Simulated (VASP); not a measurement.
**Os: single point with r2SCAN**

The system is Os.

```xyz
1
Lattice="2.6501 0.0000 0.0000 -1.3250 2.2950 0.0000 0.0000 0.0000 2.5456" Properties=species:S:1:pos:R:3 pbc="T T T"
Os    0.0000    0.0000    0.0000
```

This isn't the form of Os at room conditions, which is hcp.

```json
{"Program": "VASP 6.6.1", "Task": "single point", "Functional": "r2SCAN", "Potentials or basis": "VASP PAW PBE potentials, release 64 (Os_sv_GW)", "Cutoff": "620 eV", "k mesh": "24 × 24 × 22", "Occupations": "gaussian, width 0.1 eV", "Spin": "no spin polarisation"}
```

```
Pressure               : -0.6 GPa
Band gap on the k mesh : zero (bands 8 and 9 overlap by 5.24 eV)
```

Stress tensor (GPa, compression positive):
```
-0.65  0.00  0.00
 0.00 -0.65  0.00
 0.00  0.00 -0.45
```

Levels at points of the mesh, in eV from the Fermi level:
```
           k point  band 5  band 6  band 7  band 8  band 9  band 10  band 11  band 12
(0.00, 0.00, 0.00)  -10.25   -6.38   -2.59   -2.59    2.74     2.74    14.64    15.63
(0.50, 0.00, 0.00)   -7.21   -5.30   -0.90   -0.10    1.95     3.40     8.76    14.16
(0.00, 0.00, 0.50)   -7.06   -1.88   -1.88   -1.33   -0.42    -0.42     7.76    17.63
(0.50, 0.00, 0.50)   -6.88   -5.75   -1.77    3.71    4.76     5.89     5.94    15.76
```

It took 9.8 min on 1 thread of Intel(R) Xeon(R) Platinum 8259CL CPU @ 2.50GHz (Skylake/Cascade Lake), with other jobs on the host, peak memory 0.33 GiB.

Caveat: the PAW data sets were made with another functional, which shifts forces and pressure a little; spin-orbit coupling is left out, which moves the levels of the heavy elements.
